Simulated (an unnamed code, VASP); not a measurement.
**ZrCrC5: VASP beside the unnamed code**

INCAR

```
PREC = Accurate
ENCUT = 600
EDIFF = 1E-7
ISMEAR = 0
SIGMA = 0.2
LREAL = False
LASPH = True
NELM = 200
ALGO = Normal
ISIF = 3
LWAVE = False
LCHARG = False
ISPIN = 2
MAGMOM = 0 3 0 0 0 0 0
LORBIT = 11
LMAXMIX = 4
GGA = PE
IBRION = 2
NSW = 36
EDIFFG = -0.08
GGA_COMPAT = False
NELMIN = 4
```

File KPOINTS:

```
Automatic mesh
0
Gamma
  3 3 4
```

File POSCAR:

```
ZrCrC5
1.0
    4.9381867500      0.0000000000      0.0000000000
    0.0000000000      4.9381867500      0.0000000000
    0.0000000000      0.0000000000      3.7534055300
Zr Cr C
1 1 5
Direct
    0.0000000000      0.0000000000      0.0000000000
    0.5000000000      0.5000000000      0.0000000000
    0.7112391300      0.0000000000      0.5000000000
    0.2887608700      0.0000000000      0.5000000000
    0.0000000000      0.2887608700      0.5000000000
    0.0000000000      0.7112391300      0.5000000000
    0.0000000000      0.0000000000      0.5000000000
```

Input for the unnamed code:

```yaml
crystal:
  lattice:
    - [4.93818675, 0.0, 0.0]
    - [0.0, 4.93818675, 0.0]
    - [0.0, 0.0, 3.75340553]
  atoms:
    - { symbol: Zr, position: [0.0, 0.0, 0.0] }
    - { symbol: Cr, position: [0.5, 0.5, 0.0], spin: 3.0 }
    - { symbol: C, position: [0.71123913, 0.0, 0.5] }
    - { symbol: C, position: [0.28876087, 0.0, 0.5] }
    - { symbol: C, position: [0.0, 0.28876087, 0.5] }
    - { symbol: C, position: [0.0, 0.71123913, 0.5] }
    - { symbol: C, position: [0.0, 0.0, 0.5] }
basis:
  ecutwfc: 420
kpoints:
  mp_grid: { grid: [3, 3, 4] }
hamiltonian:
  xc: pbe
scf:
  occupations: { method: gaussian, width: 0.2 }
  lower_state_search: "off"
output:
  forces: true
  stress: true
  eigenvalues: true
  populations: true
magnetization:
  spin_polarized: true
relax:
  adjacent_minimum: "off"
  f_tol: 0.08
  max_steps: 16
  cell: { stress_tol: 0.8 }
```

Alike in both runs: task relaxation of cell and atoms; functional PBE; k mesh 3 × 3 × 4; occupations gaussian, width 0.2 eV; collinear spin.

```csv
,VASP,unnamed code
version,VASP 6.6.1,unnamed code
potentials or method,"VASP PAW PBE potentials, release 64 (Zr_sv, Cr_pv, C)","scalar-relativistic, plane waves, PAW"
plane-wave cutoff (eV),600,420
valence electrons in the cell,44,46
```

```csv
,VASP,unnamed code,unnamed code less VASP
"gap on the k mesh at the Fermi level, each at its own relaxed structure (eV)",none,none,-
net moment per atom (μB),0.62,0.62,+0.001
size of the moment on the site where the two differ most (μB),3.96,4.13,+0.167
relaxed volume (Å³/atom),12.51,12.48,-0.023
relaxed length of the cell vector where the two differ most in proportion (Å),4.283,4.276,-0.0071
```

Site moments also hang on the region over which each program counts them. A gap of «none» marks a metal or a gap that the smearing closes. VASP's potentials hold 44 valence electrons a cell and the unnamed code's 46, so a difference there can come from the potentials and not from the codes.

The k mesh is coarse, so the values compare programs but aren't converged.

How long it took:

|  | VASP | unnamed code |
| --- | --- | --- |
| wall time | not given | 125 s |
| run on | 1 core | 1 thread |
| processor | virtual AMD Turin | Intel Xeon at 2.5 GHz (Skylake/Cascade Lake) |
| launch command | `mpirun -np 1 vasp_std > vasp.out` | `dft run input.yaml --threads 1 --pin off --max-ram 2560MiB --backend cpu --events-out ev --progress --plain --runs-dir out` |

Each run was timed once on a host shared with other jobs, which can slow it. The unnamed code's time covers its whole relaxation, of 12 steps. The unnamed code was a development build.
